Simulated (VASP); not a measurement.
Here is a VASP 6.6.1 calculation.

File INCAR:

```
SYSTEM = Ga2AsP
PREC = Accurate ; ENCUT = 520
EDIFF = 1E-6 ; ISMEAR = 0
SIGMA = 0.1 ; LREAL = .FALSE.
LASPH = .TRUE. ; NELM = 60
ALGO = Normal ; ISIF = 2
LWAVE = .FALSE. ; LCHARG = .FALSE.
GGA = PE ; NBANDS = 46
```

File KPOINTS:

```
regular mesh
0
G
  4 4 2
  0 0 0
```

The input POSCAR:

```
Ga2AsP
1.0
    4.0347472551      0.0000000000      0.0000000000
    0.0000000000      4.0347472551      0.0000000000
    0.0000000000      0.0000000000      9.8291126809
Ga P As
4 2 2
Direct
    0.0000000000      0.0000000000      0.0000000000
    0.5000000000      0.5000000000      0.0000000000
    0.0000000000      0.5000000000      0.3136676054
    0.5000000000      0.0000000000      0.6863323946
    0.0000000000      0.0000000000      0.5000000000
    0.5000000000      0.5000000000      0.5000000000
    0.5000000000      0.0000000000      0.1655081896
    0.0000000000      0.5000000000      0.8344918104
```

Potentials or basis: VASP PAW PBE potentials, release 64 (Ga_d, P, As).

Run with:

```sh
$ cat potpaw_PBE.64/Ga_d/POTCAR potpaw_PBE.64/P/POTCAR potpaw_PBE.64/As/POTCAR > POTCAR
$ mpirun -np 1 vasp_std > vasp.out
```

Problem. Estimate the band gap on the k mesh.

Solution. Zero (band 36 reaches 5.73 eV, above the bottom of band 37 at 4.85 eV).

Problem. Predict the pressure.

Solution. 0.1 GPa.

Forces on the atoms (eV/Å):
```
Ga   0.000  0.000  0.000
Ga   0.000  0.000  0.000
Ga   0.000  0.000 -0.002
Ga   0.000  0.000  0.002
P    0.000  0.000  0.000
P    0.000  0.000  0.000
As   0.000  0.000  0.022
As   0.000  0.000 -0.022
```

Caveat: the k points lie up to 0.39 Å⁻¹ apart.

The PBE single point behind this (8 atoms in its input) took 62 s (wall time) on one MPI rank of Intel Xeon 6975P-C (Granite Rapids). The host was shared with other jobs, which can slow a run.
